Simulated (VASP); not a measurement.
# Te2Mo (P6_3/mmc) in VASP: a series of runs

Runs on Te2Mo. Level: PBE+U. Tasks: single point.

Everything below comes from runs of VASP 6.6.1. Logs are shortened: lines on timing, memory, paths and dates and some standing lists are left out, and cuts for length are marked.

## (1) The cell of the first run

It takes space group P6_3/mmc (No. 194, hexagonal). Conventional cell: a = 3.518 Å, b = 3.518 Å, c = 13.974 Å, α = 90.00°, β = 90.00°, γ = 120.00°. Te (site symmetry 3m) has 3 Mo at 2.72 Å and 7 Te at 3.52 to 3.61 Å within 3.7 Å. Within 3.6 Å of Mo (site symmetry -6m2) lie 6 Te at 2.72 Å and 6 Mo at 3.52 Å.

## (2) Single point, PBE+U, collinear spin

The input, INCAR:

```
SYSTEM = Te2Mo
  ALGO = Normal
  EDIFF = 1E-6
  ENCUT = 520
  GGA = PE
  ISIF = 2
  ISMEAR = 0
  ISPIN = 2
  LASPH = .TRUE.
  LCHARG = .FALSE.
  LDAU = .TRUE.
  LDAUJ = 0 0
  LDAUL = -1 2
  LDAUPRINT = 1
  LDAUTYPE = 2
  LDAUU = 0 4
  LMAXMIX = 4
  LORBIT = 11
  LREAL = .FALSE.
  LWAVE = .FALSE.
  MAGMOM = 0 0 0 0 2 -2
  NBANDS = 39
  NELM = 150
  PREC = Accurate
  SIGMA = 0.05
```

The input, KPOINTS:

```
k-points
0
G
  6 6 2
  0 0 0
```

The input, POSCAR:

```
Te2Mo
1.0
    3.5181997400      0.0000000000      0.0000000000
   -1.7590998700      3.0468503500      0.0000000000
    0.0000000000      0.0000000000     13.9735999500
Te Mo
4 2
Direct
    0.3333333333      0.6666666667      0.6210000000
    0.6666666667      0.3333333333      0.1210000000
    0.3333333333      0.6666666667      0.8790000000
    0.6666666667      0.3333333333      0.3790000000
    0.3333333333      0.6666666667      0.2500000000
    0.6666666667      0.3333333333      0.7500000000
```

Potentials or basis: VASP PAW PBE potentials, release 64 (Te, Mo_sv).

Command:

```bash
$ cat potpaw_PBE.64/Te/POTCAR potpaw_PBE.64/Mo_sv/POTCAR > POTCAR
$ mpirun -np 1 vasp_std > vasp.out
```

OUTCAR:

```text
SYSTEM = Te2Mo
   EDIFF = 1E-6
   ENCUT = 520
   GGA = PE
   ISIF = 2
   ISMEAR = 0
   ISPIN = 2
   LASPH = .TRUE.
   LORBIT = 11
   LREAL = .FALSE.
   NELM = 150
   PREC = Accurate

 ion  position               nearest neighbor table
   1  0.333  0.667  0.621-   6 2.72   6 2.72   6 2.72   3 3.61
   2  0.667  0.333  0.121-   5 2.72   5 2.72   5 2.72   4 3.61
   3  0.333  0.667  0.879-   6 2.72   6 2.72   6 2.72   1 3.61
   4  0.667  0.333  0.379-   5 2.72   5 2.72   5 2.72   2 3.61
   5  0.333  0.667  0.250-   2 2.72   4 2.72   2 2.72   4 2.72   2 2.72   4 2.72
   6  0.667  0.333  0.750-   1 2.72   3 2.72   1 2.72   3 2.72   1 2.72   3 2.72

  LATTYP: Found a hexagonal cell.
 ALAT       =     3.5181997400
 C/A-ratio  =     3.9718040426

  Lattice vectors:

 A1 = (   3.5181997400,   0.0000000000,   0.0000000000)
 A2 = (  -1.7590998700,   3.0468503500,   0.0000000000)
 A3 = (   0.0000000000,   0.0000000000,  13.9735999500)

Analysis of symmetry for initial positions (statically):
=====================================================================
 Subroutine PRICEL returns:
 Original cell was already a primitive cell.

 Routine SETGRP: Setting up the symmetry group for a
 hexagonal supercell.

 Subroutine GETGRP returns: Found 24 space group operations
 (whereof 12 operations were pure point group operations)
 out of a pool of 24 trial point group operations.

The static configuration has the point symmetry D_3d.
 The point group associated with its full space group is D_6h.

Analysis of symmetry for dynamics (positions and initial velocities):
=====================================================================
 Subroutine PRICEL returns:
 Original cell was already a primitive cell.

 Routine SETGRP: Setting up the symmetry group for a
 hexagonal supercell.

 Subroutine GETGRP returns: Found 24 space group operations
 (whereof 12 operations were pure point group operations)
 out of a pool of 24 trial point group operations.

The dynamic configuration has the point symmetry D_3d.
 The point group associated with its full space group is D_6h.

Analysis of structural, dynamic, and magnetic symmetry:
=====================================================================
 Subroutine PRICEL returns:
 Original cell was already a primitive cell.

 Routine SETGRP: Setting up the symmetry group for a
 hexagonal supercell.

 Subroutine GETGRP returns: Found 24 space group operations
 (whereof 12 operations were pure point group operations)
 out of a pool of 24 trial point group operations.

The overall configuration has the point symmetry D_3d.
 The point group associated with its full space group is D_6h.

 Subroutine INISYM returns: Found 24 space group operations
 (whereof 12 operations are pure point group operations),
 and found     1 'primitive' translations

----------------------------------------------------------------------------------------

                                     Primitive cell

  volume of cell :     149.7890

  direct lattice vectors                    reciprocal lattice vectors
     3.518199740  0.000000000  0.000000000     0.284236278  0.164103892  0.000000000
    -1.759099870  3.046850350  0.000000000     0.000000000  0.328207783  0.000000000
     0.000000000  0.000000000 13.973599950     0.000000000  0.000000000  0.071563520

  length of vectors
     3.518199740  3.518199740 13.973599950     0.328207783  0.328207783  0.071563520

  position of ions in fractional coordinates (direct lattice)
     0.333333333  0.666666667  0.621000000
     0.666666667  0.333333333  0.121000000
     0.333333333  0.666666667  0.879000000
     0.666666667  0.333333333  0.379000000
     0.333333333  0.666666667  0.250000000
     0.666666667  0.333333333  0.750000000

  ion indices of the primitive-cell ions
   primitive index   ion index
                 1           1
                 2           2
                 3           3
                 4           4
                 5           5
                 6           6
[... 99 lines left out ...]
  volume of cell :      149.79
 maximum number of plane-waves:      4095
 NGX is ok and might be reduce to    28

 number of electron      51.9999997 magnetization       0.0000000

atom =   5  type =  2  l = 2

 onsite density matrix

spin component  1

  0.3902 -0.0000  0.0000 -0.0000 -0.0000
 -0.0000  0.4039  0.0000 -0.0000 -0.0000
  0.0000  0.0000  0.3862 -0.0000 -0.0000
 -0.0000 -0.0000 -0.0000  0.4039 -0.0000
 -0.0000 -0.0000 -0.0000 -0.0000  0.3902

spin component  2

  0.3904  0.0000  0.0000 -0.0000 -0.0000
  0.0000  0.4039 -0.0000 -0.0000  0.0000
  0.0000 -0.0000  0.3860  0.0000 -0.0000
 -0.0000 -0.0000  0.0000  0.4039  0.0000
 -0.0000  0.0000 -0.0000  0.0000  0.3904

 occupancies and eigenvectors

[... 36 lines left out ...]
  o =  0.3902  v =  0.0000  0.0000  0.0000  0.0000  0.0000  1.0000  0.0000  0.0000  0.0000  0.0000      0.0000  0.0000  0.0000  0.0000  0.0000  0.0000  0.0000  0.0000  0.0000  0.0000
  o =  0.3904  v =  0.0000  0.0000  0.0000  0.0000 -1.0000  0.0000  0.0000  0.0000  0.0000  0.0000      0.0000  0.0000  0.0000  0.0000  0.0000  0.0000  0.0000  0.0000  0.0000  0.0000
  o =  0.3904  v =  1.0000  0.0000  0.0000  0.0000  0.0000  0.0000  0.0000  0.0000  0.0000  0.0000      0.0000  0.0000  0.0000  0.0000  0.0000  0.0000  0.0000  0.0000  0.0000  0.0000
  o =  0.4039  v =  0.0000  0.0000  0.0000  0.0000  0.0000  0.0000 -1.0000  0.0000  0.0000 -0.0000      0.0000  0.0000  0.0000  0.0000  0.0000  0.0000  0.0000  0.0000  0.0000  0.0000
  o =  0.4039  v =  0.0000  0.0000  0.0000  0.0000  0.0000  0.0000  0.0000  0.0000  1.0000 -0.0000      0.0000  0.0000  0.0000  0.0000  0.0000  0.0000  0.0000  0.0000  0.0000  0.0000
  o =  0.4039  v =  0.0000  1.0000 -0.0000  0.0000  0.0000  0.0000  0.0000  0.0000  0.0000  0.0000      0.0000  0.0000  0.0000  0.0000  0.0000  0.0000  0.0000  0.0000  0.0000  0.0000
  o =  0.4039  v =  0.0000 -0.0000  0.0000  1.0000  0.0000  0.0000  0.0000  0.0000  0.0000  0.0000      0.0000  0.0000  0.0000  0.0000  0.0000  0.0000  0.0000  0.0000  0.0000  0.0000

 number of electron      51.9999997 magnetization      -0.0000000

 Free energy of the ion-electron system (eV)
  ---------------------------------------------------
  ext. energy  EPLUGINS =         0.00000000
  ---------------------------------------------------
  free energy    TOTEN  =       -26.39063469 eV

  energy without entropy =      -26.39063469  energy(sigma->0) =      -26.39063469

 E-fermi :   8.4914     XC(G=0): -10.4473

 val. band max:        8.2763660214   @ k =   0.0000   0.0000   0.0000
 cond. band min:       9.0748899499   @ k =   0.1667   0.1667   0.0000
 fundamental gap:      0.7985239284
 Fermi energy:         8.4914239614

 spin component 1

 k-point     1 :       0.0000    0.0000    0.0000
  band No.  band energies     occupation
      1     -53.0034      1.00000
      2     -53.0034      1.00000
      3     -27.1509      1.00000
      4     -27.1507      1.00000
      5     -27.0335      1.00000
      6     -27.0335      1.00000
[... 563 lines left out ...]
     37      13.9316      0.00000
     38      13.9316      0.00000
 Fermi energy:         8.4914239614

 spin component 2

 k-point     1 :       0.0000    0.0000    0.0000
  band No.  band energies     occupation
      1     -53.0034      1.00000
      2     -53.0034      1.00000
      3     -27.1509      1.00000
      4     -27.1507      1.00000
      5     -27.0335      1.00000
      6     -27.0335      1.00000
[... 563 lines left out ...]
     37      13.9316      0.00000
     38      13.9316      0.00000
 [bands above 38 left out]

------------------------ aborting loop because EDIFF is reached ----------------------------------------

  FORCE on cell =-STRESS in cart. coord.  units (eV):
  Direction    XX          YY          ZZ          XY          YZ          ZX
  --------------------------------------------------------------------------------------
  -------------------------------------------------------------------------------------
  Total        3.6275366      3.6275366      4.7543258     -0.0000000      0.0000000      0.0000000
  in kB       38.8009594     38.8009594     50.8533536     -0.0000000      0.0000000      0.0000000
  external PRESSURE =      42.8184241 kB  Pullay stress =       0.0000000 kB

 VOLUME and BASIS-vectors are now :
 -----------------------------------------------------------------------------
  energy-cutoff  :      520.00
  volume of cell :      149.79
      direct lattice vectors                 reciprocal lattice vectors
     3.518199740  0.000000000  0.000000000     0.284236278  0.164103892  0.000000000
    -1.759099870  3.046850350  0.000000000     0.000000000  0.328207783  0.000000000
     0.000000000  0.000000000 13.973599950     0.000000000  0.000000000  0.071563520

 POSITION                                       TOTAL-FORCE (eV/Angst)
 -----------------------------------------------------------------------------------
     -0.00000      2.03123      8.67761         0.000000      0.000000     -0.401352
      1.75910      1.01562      1.69081         0.000000      0.000000     -0.401352
     -0.00000      2.03123     12.28279        -0.000000      0.000000      0.401352
      1.75910      1.01562      5.29599         0.000000      0.000000      0.401352
     -0.00000      2.03123      3.49340        -0.000000      0.000000     -0.000000
      1.75910      1.01562     10.48020         0.000000     -0.000000     -0.000000
 -----------------------------------------------------------------------------------
    total drift:                               -0.000000      0.000000     -0.000000

  FREE ENERGIE OF THE ION-ELECTRON SYSTEM (eV)
  ---------------------------------------------------
  free  energy   TOTEN  =       -26.3906346940 eV

  energy  without entropy=      -26.3906346940  energy(sigma->0) =      -26.39063469

 total charge

# of ion       s       p       d       tot
------------------------------------------
    1        1.386   1.987   0.065   3.439
    2        1.386   1.987   0.065   3.439
    3        1.386   1.987   0.065   3.439
    4        1.386   1.987   0.065   3.439
    5        2.263   6.154   3.901  12.318
    6        2.263   6.154   3.901  12.318
--------------------------------------------------
tot         10.070  20.256   8.063  38.390

 magnetization (x)

# of ion       s       p       d       tot
------------------------------------------
    1        0.000  -0.000   0.000  -0.000
    2       -0.000   0.000  -0.000   0.000
    3        0.000  -0.000   0.000  -0.000
    4       -0.000   0.000  -0.000   0.000
    5        0.000   0.000  -0.000  -0.000
    6       -0.000  -0.000   0.000   0.000
--------------------------------------------------
tot          0.000   0.000   0.000   0.000
```

Wall time 3.9 min (1 thread of Intel Xeon 8481C, shared host); peak memory 0.41 GiB.

Results:

* Free energy: -26.3906 eV
* Pressure: 4.3 GPa
* Largest force: 0.401 eV/Å
* Band gap on the k mesh: 0.80 eV (least direct gap 1.05 eV)
* Net moment: 0.00 μB per cell
* Valence electrons inside the program's atomic spheres: Te 3.44; Mo 12.32

Forces on the atoms (eV/Å):
```
Te   0.000  0.000 -0.401
Te   0.000  0.000 -0.401
Te   0.000  0.000  0.401
Te   0.000  0.000  0.401
Mo   0.000  0.000  0.000
Mo   0.000  0.000  0.000
```

Eigenvalues of the final occupation matrices:
| site | spin | trace | eigenvalues |
| --- | --- | --- | --- |
| site 5 d | 1 | 1.97 | 0.39 0.39 0.39 0.40 0.40 |
| site 5 d | 2 | 1.97 | 0.39 0.39 0.39 0.40 0.40 |
| site 6 d | 1 | 1.97 | 0.39 0.39 0.39 0.40 0.40 |
| site 6 d | 2 | 1.97 | 0.39 0.39 0.39 0.40 0.40 |

Caveat: the cell stands under pressure; spin-orbit coupling is left out, which moves the levels of the heavy elements; this functional lacks dispersion, which binds layers or chains, so the pressure and a relaxed spacing across them are unreliable; the U is typed as a test and isn't derived for this compound.

## (3) Single point, PBE+U, collinear spin

The input, INCAR:

```
SYSTEM = Te2Mo
ALGO = Normal ; EDIFF = 1E-6
ENCUT = 500 ; GGA = PE
GGA_COMPAT = .FALSE. ; ISIF = 2
ISMEAR = 0 ; ISPIN = 2
LASPH = .TRUE. ; LCHARG = .FALSE.
LDAU = .TRUE. ; LDAUJ = 0 0
LDAUL = -1 2 ; LDAUPRINT = 1
LDAUTYPE = 2 ; LDAUU = 0 4
LMAXMIX = 4 ; LORBIT = 11
LREAL = .FALSE. ; LWAVE = .FALSE.
MAGMOM = 0 0 0 0 2.2 -2.2 ; NBANDS = 39
NELM = 200 ; PREC = Accurate
SIGMA = 0.05
```

KPOINTS is that of step 2.

POSCAR is that of step 2.

Potentials or basis: VASP PAW PBE potentials, release 64 (Te, Mo_sv).

Command:

```bash
$ cat potpaw_PBE.64/Te/POTCAR potpaw_PBE.64/Mo_sv/POTCAR > POTCAR
$ mpirun -np 1 vasp_std > vasp.out
```

It took 2.8 min on 1 thread of Oxide Virtual Turin-like, shared host; peak memory 0.36 GiB.

It converged, with:

```
Free energy                                           : -26.3906 eV
Pressure                                              : 4.3 GPa
Largest force                                         : 0.402 eV/Å
Band gap on the k mesh                                : 0.80 eV (least direct gap 1.05 eV)
Net moment                                            : 0.00 μB per cell
Valence electrons inside the program's atomic spheres : Te 3.44; Mo 12.32
```

Forces on the atoms (eV/Å):
```
Te   0.000  0.000 -0.402
Te   0.000  0.000 -0.402
Te   0.000  0.000  0.402
Te   0.000  0.000  0.402
Mo   0.000  0.000  0.000
Mo   0.000  0.000  0.000
```

Stress tensor (GPa, compression positive):
```
3.89 0.00 0.00
0.00 3.89 0.00
0.00 0.00 5.09
```

Levels at points of the mesh, in eV from the valence-band top:
Spin up:
| k point | band 22 | band 23 | band 24 | band 25 | band 26 | band 27 | band 28 | band 29 | band 30 | band 31 |
| --- | --- | --- | --- | --- | --- | --- | --- | --- | --- | --- |
| (0.00, 0.00, 0.00) | -1.06 | -1.06 | -1.05 | -0.42 | 0.00 | 2.83 | 2.83 | 2.96 | 2.96 | 3.07 |
| (0.50, 0.00, 0.00) | -1.87 | -1.10 | -1.01 | -0.70 | -0.41 | 1.27 | 1.32 | 1.47 | 1.79 | 2.55 |
| (0.00, 0.00, 0.50) | -1.08 | -1.08 | -1.08 | -0.10 | -0.10 | 2.87 | 2.87 | 2.87 | 2.87 | 3.23 |
| (0.50, 0.00, 0.50) | -1.98 | -1.04 | -1.04 | -0.55 | -0.55 | 1.29 | 1.29 | 1.65 | 1.65 | 2.97 |
Spin down:
```csv
k point,band 23,band 24,band 25,band 26,band 27,band 28,band 29,band 30
"(0.00, 0.00, 0.00)",-1.06,-1.05,-0.42,0.00,2.83,2.83,2.96,2.96
"(0.50, 0.00, 0.00)",-1.10,-1.01,-0.70,-0.41,1.27,1.32,1.47,1.79
"(0.00, 0.00, 0.50)",-1.08,-1.08,-0.10,-0.10,2.87,2.87,2.87,2.87
"(0.50, 0.00, 0.50)",-1.04,-1.04,-0.55,-0.55,1.29,1.29,1.65,1.65
```

Eigenvalues of the final occupation matrices:
```csv
site,spin,trace,eigenvalues
site 5 d,1,1.97,0.39 0.39 0.39 0.40 0.40
site 5 d,2,1.97,0.39 0.39 0.39 0.40 0.40
site 6 d,1,1.97,0.39 0.39 0.39 0.40 0.40
site 6 d,2,1.97,0.39 0.39 0.39 0.40 0.40
```

Caveat: the cell stands under pressure; spin-orbit coupling is left out, which moves the levels of the heavy elements; this functional lacks dispersion, which binds layers or chains, so the pressure and a relaxed spacing across them are unreliable; the U is typed as a test and isn't derived for this compound. A k mesh can miss the band edges.

## (4) Single point, PBE+U, collinear spin

The input, INCAR:

```
PREC = Accurate
ENCUT = 500
EDIFF = 1E-6
ISMEAR = 0
SIGMA = 0.05
LREAL = False
LASPH = True
NELM = 200
ALGO = Normal
ISIF = 2
LWAVE = False
LCHARG = False
ISPIN = 2
MAGMOM = 0 0 0 0 3.3 -3.3
LORBIT = 11
LMAXMIX = 4
LDAU = True
LDAUTYPE = 2
LDAUL = -1 2
LDAUU = 0 4
LDAUJ = 0 0
LDAUPRINT = 1
GGA = PE
NBANDS = 39
GGA_COMPAT = False
```

The input, KPOINTS:

```
regular mesh
0
Gamma
  6 6 2
```

POSCAR is that of step 3.

Command:

```bash
$ cat potpaw_PBE.64/Te/POTCAR potpaw_PBE.64/Mo_sv/POTCAR > POTCAR
$ mpirun -np 1 vasp_std > vasp.out
```

Wall time 5.4 min (1 thread of Oxide Virtual Turin-like, shared host); peak memory 0.36 GiB.

Results (log left out):

| Item | Value |
| --- | --- |
| Free energy | -26.3906 eV |
| Pressure | 4.3 GPa |
| Largest force | 0.401 eV/Å |
| Band gap on the k mesh | 0.80 eV (least direct gap 1.05 eV) |
| Net moment | 0.00 μB per cell |
| Valence electrons inside the program's atomic spheres | Te 3.44; Mo 12.32 |

Forces in eV/Å, atoms in the order of the input:
```
Te   0.000  0.000 -0.401
Te   0.000  0.000 -0.401
Te   0.000  0.000  0.401
Te   0.000  0.000  0.401
Mo   0.000  0.000  0.000
Mo   0.000  0.000  0.000
```

Stress tensor (GPa, compression positive):
```
3.89 0.00 0.00
0.00 3.89 0.00
0.00 0.00 5.10
```

Levels at points of the mesh, in eV from the valence-band top:
Spin up:
| k point | band 24 | band 25 | band 26 | band 27 | band 28 | band 29 |
| --- | --- | --- | --- | --- | --- | --- |
| (0.00, 0.00, 0.00) | -1.05 | -0.42 | 0.00 | 2.83 | 2.83 | 2.96 |
| (0.50, 0.00, 0.00) | -1.01 | -0.70 | -0.41 | 1.27 | 1.32 | 1.47 |
| (0.00, 0.00, 0.50) | -1.08 | -0.10 | -0.10 | 2.87 | 2.87 | 2.87 |
| (0.50, 0.00, 0.50) | -1.03 | -0.55 | -0.55 | 1.29 | 1.29 | 1.65 |
Spin down:
```tsv
k point	band 23	band 24	band 25	band 26	band 27	band 28	band 29	band 30
(0.00, 0.00, 0.00)	-1.06	-1.05	-0.42	0.00	2.83	2.83	2.96	2.96
(0.50, 0.00, 0.00)	-1.10	-1.01	-0.70	-0.41	1.27	1.32	1.47	1.79
(0.00, 0.00, 0.50)	-1.08	-1.08	-0.10	-0.10	2.87	2.87	2.87	2.87
(0.50, 0.00, 0.50)	-1.04	-1.03	-0.55	-0.55	1.29	1.29	1.65	1.65
```

Eigenvalues of the final occupation matrices:
| site | spin | trace | eigenvalues |
| --- | --- | --- | --- |
| site 5 d | 1 | 1.97 | 0.39 0.39 0.39 0.40 0.40 |
| site 5 d | 2 | 1.97 | 0.39 0.39 0.39 0.40 0.40 |
| site 6 d | 1 | 1.97 | 0.39 0.39 0.39 0.40 0.40 |
| site 6 d | 2 | 1.97 | 0.39 0.39 0.39 0.40 0.40 |

Caveat: the cell stands under pressure; spin-orbit coupling is left out, which moves the levels of the heavy elements; this functional lacks dispersion, which binds layers or chains, so the pressure and a relaxed spacing across them are unreliable; the U is typed as a test and isn't derived for this compound. A k mesh can miss the band edges.
